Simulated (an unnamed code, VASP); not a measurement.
# One calculation of HPbNO4, two programs

```
H Pb N O
1.0
     4.19923    0.11117    0.16817
     1.91600    3.89132    0.12568
     1.76085    1.25259    6.37266
H Pb N O
1 1 1 4
Direct
  0.89145 0.68202 0.62796
  0.14426 0.92872 0.88352
  0.25670 0.28861 0.30171
  0.83108 0.65056 0.78405
  0.38694 0.22380 0.11295
  0.31104 0.03576 0.45856
  0.07726 0.60633 0.32275
```

Alike in both runs: task single point; functional PBE; k mesh 5 × 5 × 4; occupations fermi-dirac, width 0.05 eV; no spin polarisation.

|  | VASP | unnamed code |
| --- | --- | --- |
| version | VASP 6.6.1 | unnamed code |
| potentials or method | VASP PAW PBE potentials, release 64 (H, Pb_d, N, O), cutoff 520 eV | all-electron LAPW, scalar-relativistic |

The unnamed code gave:

* gap on the k mesh at the Fermi level (eV): 2.88
* least direct gap on the mesh (eV): 2.88
* pressure (GPa): -0.1
* traceless stress, the component that is largest in VASP (GPa): 0.10
* rms of the force components (eV/Å): 0.020

Q: What did VASP give for the same quantities?

A: gap on the k mesh at the Fermi level (eV): 2.85; least direct gap on the mesh (eV): 2.85; pressure (GPa): 0.6; traceless stress, the component that is largest in VASP (GPa): -0.81; rms of the force components (eV/Å): 0.152.

Atom by atom the forces differ by 0.171 eV/Å (rms over components). One of these differences is far larger than is usual between the two programs; its cause wasn't traced. The unnamed code ran all-electron here, and VASP with PAW potentials.

Spin-orbit coupling is off throughout. Noted on VASP's run: the standard files for N, O and F lose accuracy on very short bonds.

How long it took:

|  | VASP | unnamed code |
| --- | --- | --- |
| wall time | not given | 67 s |
| run on | 1 core | 8 threads |
| processor | AMD EPYC 7R13 (Zen 3) | Intel Xeon Platinum 8488C (Sapphire Rapids) |
| launch command | `mpirun -np 1 vasp_std > vasp.out` | `dft run input.yaml --threads 8 --pin off --max-ram 24576MiB --backend cpu --events-out ev --progress --plain --runs-dir out` |

Each time is that of a single run on a host shared with other jobs, which can slow it. A run may also have computed things that aren't shown. The unnamed code was a development build. These times show the scale of the cost.
